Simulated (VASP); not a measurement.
Input of a VASP 6.6.1 run:

File POSCAR:

```
Pd
1.0
    0.0000000000      1.9526249235      1.9526249235
    1.9526249235      0.0000000000      1.9526249235
    1.9526249235      1.9526249235      0.0000000000
Pd
1
Direct
    0.0000000000      0.0000000000      0.0000000000
```

INCAR.step1

```
SYSTEM = Pd
PREC = Accurate
ENCUT = 550
ISMEAR = 1
SIGMA = 0.1
LREAL = .False.
LASPH = .True.
NELM = 120
NBANDS = 11
GGA = PE
ALGO = Normal
EDIFF = 1E-5
LWAVE = .True.
LCHARG = .False.
GGA_COMPAT = .False.
```

File INCAR.step2:

```
SYSTEM = Pd
PREC = Accurate
ENCUT = 550
EDIFF = 1E-6
ISMEAR = 1
SIGMA = 0.1
LREAL = .False.
LASPH = .True.
NELM = 120
ALGO = Normal
ISIF = 2
LWAVE = .False.
LCHARG = .False.
METAGGA = R2SCAN
LMIXTAU = .True.
NBANDS = 11
ISTART = 1
GGA_COMPAT = .False.
```

Contents of KPOINTS:

```
regular mesh
0
Gamma
  13 13 13
  0 0 0
```

Potentials or basis: VASP PAW PBE potentials, release 64 (Pd).

Run with:

```sh
$ cat potpaw_PBE.64/Pd/POTCAR > POTCAR
$ cp INCAR.step1 INCAR
$ mpirun -np 1 vasp_std > vasp.out
$ cp INCAR.step2 INCAR
$ mpirun -np 1 vasp_std > vasp.out
```

(1) Predict the band gap on the k mesh.

(2) Estimate the pressure.

Answers

(1) zero (bands 5 and 6 overlap by 1.61 eV).

(2) 1.0 GPa.

Caveat: the PAW data sets were made with another functional, which shifts forces and pressure a little.

Timing: the r2SCAN single point behind this took 46 s of wall time on one MPI rank of Intel Xeon 8481C. The host was shared, so the time is rough.
